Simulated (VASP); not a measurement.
Set up this calculation in VASP 6.6.1, as the native input.

| Quantity | Value |
| --- | --- |
| Task | single point |
| Functional | PBE |
| Potentials or basis | VASP PAW PBE potentials, release 64 (Ni) |
| Cutoff | 520 eV |
| k mesh | 15 × 15 × 15 |
| Occupations | fermi-dirac, width 0.1 eV |
| Spin | no spin polarisation |
| Dipole correction | no |
| Further INCAR settings | ALGO = Normal; EDIFF = 1e-06; NBANDS = 11 |

The structure of Ni lies in POSCAR:

```
Ni
1.0
    2.4160913934      0.0000000000      0.0000000000
    0.0000000000      2.4160913934      0.0000000000
    0.0000000000      0.0000000000      2.4160913934
Ni
1
Direct
    0.0000000000      0.0000000000      0.0000000000
```

This cell differs from its parent crystal: volume scaled by 1.12.

The input as run:

INCAR

```
PREC = Accurate ; ENCUT = 520
EDIFF = 1E-6 ; ISMEAR = -1
SIGMA = 0.1 ; LREAL = F
LASPH = T ; NELM = 60
ALGO = Normal ; ISIF = 2
LWAVE = F ; LCHARG = F
GGA = PE ; NBANDS = 11
```

KPOINTS

```
Automatic mesh
0
Gamma
  15 15 15
```

Potentials or basis: VASP PAW PBE potentials, release 64 (Ni).

Command:

```bash
$ cat potpaw_PBE.64/Ni/POTCAR > POTCAR
$ mpirun -np 1 vasp_std > vasp.out
```

Results of the run:

| Item | Value |
| --- | --- |
| Pressure | -12.4 GPa |
| Band gap on the k mesh | zero (band 5 reaches 6.67 eV, above the bottom of band 6 at 5.69 eV) |

Caveat: the run has no spin polarisation.

Wall time 9.3 s on 1 thread of Intel(R) Xeon(R) 6975P-C (Granite Rapids), with other jobs on the host, peak memory 0.13 GiB.
